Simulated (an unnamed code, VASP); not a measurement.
## Two plane-wave programs on Si4Ge

INCAR

```
ALGO     = Normal         # electronic algorithm
EDIFF    = 1E-6           # SCF threshold, eV
ENCUT    = 500            # plane-wave cutoff, eV
GGA      = PE             # functional
GGA_COMPAT= F            
ISIF     = 2              # what is computed and relaxed
ISMEAR   = -4             # smearing method
LASPH    = T              # aspherical terms in the spheres
LCHARG   = F              # write CHGCAR
LREAL    = F              # projectors in reciprocal space
LWAVE    = F              # write WAVECAR
NBANDS   = 41             # bands
NELM     = 120            # most SCF steps
PREC     = Accurate       # precision mode
SIGMA    = 0.1            # smearing width, eV
```

KPOINTS

```
k-points
0
Gamma
  18 18 2
```

POSCAR

```
Si4Ge
1.0
    2.7820495861      0.0000000000      0.0000000000
   -1.3910247931      2.4093256162      0.0000000000
    0.0000000000      0.0000000000     23.1897408075
Si Ge
8 2
Direct
    0.3333333333      0.6666666667      0.6412104782
    0.3333333333      0.6666666667      0.8587895218
    0.3333333333      0.6666666667      0.0475742716
    0.3333333333      0.6666666667      0.4524257284
    0.6666666667      0.3333333333      0.9524257284
    0.6666666667      0.3333333333      0.1412104782
    0.6666666667      0.3333333333      0.3587895218
    0.6666666667      0.3333333333      0.5475742716
    0.3333333333      0.6666666667      0.2500000000
    0.6666666667      0.3333333333      0.7500000000
```

Input for the unnamed code:

```yaml
crystal:
  lattice:
    - [2.7820495861, 0.0, 0.0]
    - [-1.3910247931, 2.4093256162, 0.0]
    - [0.0, 0.0, 23.1897408075]
  atoms:
    - { symbol: Si, position: [0.3333333333, 0.6666666667, 0.6412104782] }
    - { symbol: Si, position: [0.3333333333, 0.6666666667, 0.8587895218] }
    - { symbol: Si, position: [0.3333333333, 0.6666666667, 0.0475742716] }
    - { symbol: Si, position: [0.3333333333, 0.6666666667, 0.4524257284] }
    - { symbol: Si, position: [0.6666666667, 0.3333333333, 0.9524257284] }
    - { symbol: Si, position: [0.6666666667, 0.3333333333, 0.1412104782] }
    - { symbol: Si, position: [0.6666666667, 0.3333333333, 0.3587895218] }
    - { symbol: Si, position: [0.6666666667, 0.3333333333, 0.5475742716] }
    - { symbol: Ge, position: [0.3333333333, 0.6666666667, 0.25] }
    - { symbol: Ge, position: [0.6666666667, 0.3333333333, 0.75] }
basis:
  ecutwfc: 420
kpoints:
  mp_grid: { grid: [18, 18, 2] }
hamiltonian:
  xc: pbe
scf:
  occupations: { method: tetrahedron_uncorrected }
output:
  forces: true
  eigenvalues: true
  stress: true
```

Alike in both runs: task single point; functional PBE; k mesh 18 × 18 × 2; no spin polarisation.

|  | VASP | unnamed code |
| --- | --- | --- |
| version | VASP 6.6.1 | unnamed code |
| potentials or method | VASP PAW PBE potentials, release 64 (Si, Ge_d) | scalar-relativistic, plane waves, PAW |
| plane-wave cutoff (eV) | 500 | 420 |
| occupations | tetrahedron | tetrahedron-uncorrected |
| valence electrons in the cell | 60 | 60 |

|  | VASP | unnamed code | unnamed code less VASP |
| --- | --- | --- | --- |
| gap on the k mesh at the Fermi level (eV) | none | none | - |
| pressure (GPa) | 0.3 | 0.3 | +0.02 |
| traceless stress, the component that is largest in VASP (GPa) | 0.60 | 0.61 | +0.004 |
| rms of the force components (eV/Å) | 0.008 | 0.008 | -0.0001 |

Atom by atom the forces differ by 0.001 eV/Å (rms over components). A gap of «none» marks a metal or a gap that the smearing closes. The unnamed code's warnings: band table not solved further.

Time and hardware:

- unnamed code: 42 s of wall time on 1 thread of an Arm Neoverse V1, started by `dft run input.yaml --threads 1 --pin off --max-ram 2560MiB --backend cpu --events-out ev --progress --plain --runs-dir out`.

Each time is that of a single run on a host shared with other jobs, which can slow it. A run may also have computed things that aren't shown. The unnamed code was a development build. These times show the scale of the cost.
